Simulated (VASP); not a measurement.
# CrSeO: relaxation of cell and atoms with PBE

CrSeO, a slab with vacuum:

```xyz
3
Lattice="3.3425 0.0000 0.0000 -1.6712 2.8946 0.0000 0.0000 0.0000 18.0000" Properties=species:S:1:pos:R:3 pbc="T T T"
Cr    0.0000    0.0000    9.0000
O     0.0000    1.9298   10.3582
Se    1.6712    0.9649    7.6418
```

* Program: VASP 6.6.1
* Task: relaxation of cell and atoms
* Functional: PBE
* Potentials or basis: VASP PAW PBE potentials, release 64 (Cr_pv, O, Se)
* Cutoff: 700 eV
* k mesh: 12 × 12 × 1
* Occupations: fermi-dirac, width 0.02 eV
* Spin: no spin polarisation
* Dipole correction: yes
* Further INCAR settings: ALGO = Normal; EDIFF = 1e-07; NELMDL = -8; IBRION = 2; EDIFFG = -0.005; NSW = 80; ISIF = 3

```yaml
Relaxed_cell: a = 3.022 Å, b = 3.022 Å, c = 18.000 Å, α = 90.00°, β = 90.00°, γ = 120.00°
Space_group_after_relaxing_to_0.1_Å: P3m1 (No. 156)
Energy_gained_by_relaxing: 826.2 meV/atom
Ionic_steps: 14
Largest_force_after_relaxing: 0.004 eV/Å
Band_gap_on_the_k_mesh: zero (bands 12 and 13 overlap by 0.69 eV)
```

Forces on the atoms (eV/Å):
```
Cr   0.000  0.000  0.004
O    0.000  0.000 -0.001
Se   0.000  0.000 -0.003
```

The path:
```csv
step,energy change (eV),largest force (eV/Å),pressure (GPa),volume (Å³)
1,0.0000,5.2847,-4.11,174.15
2,-2.3375,1.4889,-1.93,146.55
3,-2.4682,0.4601,-0.02,140.85
4,-2.4716,0.1663,0.54,139.53
5,-2.4714,0.3133,0.26,140.18
6,-2.4749,0.2541,-0.38,142.08
7,-2.4750,0.2399,-0.27,141.77
8,-2.4778,0.0492,0.05,141.44
9,-2.4779,0.0485,0.01,141.48
10,-2.4782,0.0473,-0.03,141.86
11,-2.4784,0.0460,-0.09,142.28
12,-2.4785,0.0189,0.03,142.23
13,-2.4785,0.0158,0.00,142.24
14,-2.4785,0.0040,-0.01,142.34
```

Final structure:
```yaml
crystal:
  lattice:
    - [3.02181, 0.00000, 0.00000]
    - [-1.51091, 2.61697, 0.00000]
    - [0.00000, 0.00000, 18.00000]
  atoms:
    - { symbol: Cr, position: [0.00000, 0.00000, 0.51878] }
    - { symbol: O, position: [0.33333, 0.66667, 0.56148] }
    - { symbol: Se, position: [0.66667, 0.33333, 0.41974] }
```

Levels at points of the mesh, in eV from the Fermi level:
```tsv
k point	band 9	band 10	band 11	band 12	band 13	band 14	band 15	band 16
(0.00, 0.00, 0.00)	-3.90	-0.63	-0.63	0.66	0.99	0.99	3.43	3.43
(0.50, 0.00, 0.00)	-4.50	-3.35	-1.45	-0.16	0.17	0.33	2.07	2.49
```

Wall time 22 min on 1 thread of Intel(R) Xeon(R) Platinum 8124M CPU @ 3.00GHz (Skylake/Cascade Lake), with other jobs on the host, peak memory 0.47 GiB.

Caveat: the volume moved by over 15 % at a fixed basis, so the end points are rough; the relaxation moved the vacuum too, so the length across it says nothing of the material; the run has no spin polarisation; semilocal functionals often make such compounds metallic where correlation or magnetic order opens a gap, which also shifts bond lengths. With open d or f shells a metallic result of PBE can be an artefact of self-interaction; +U or a hybrid may open a gap.
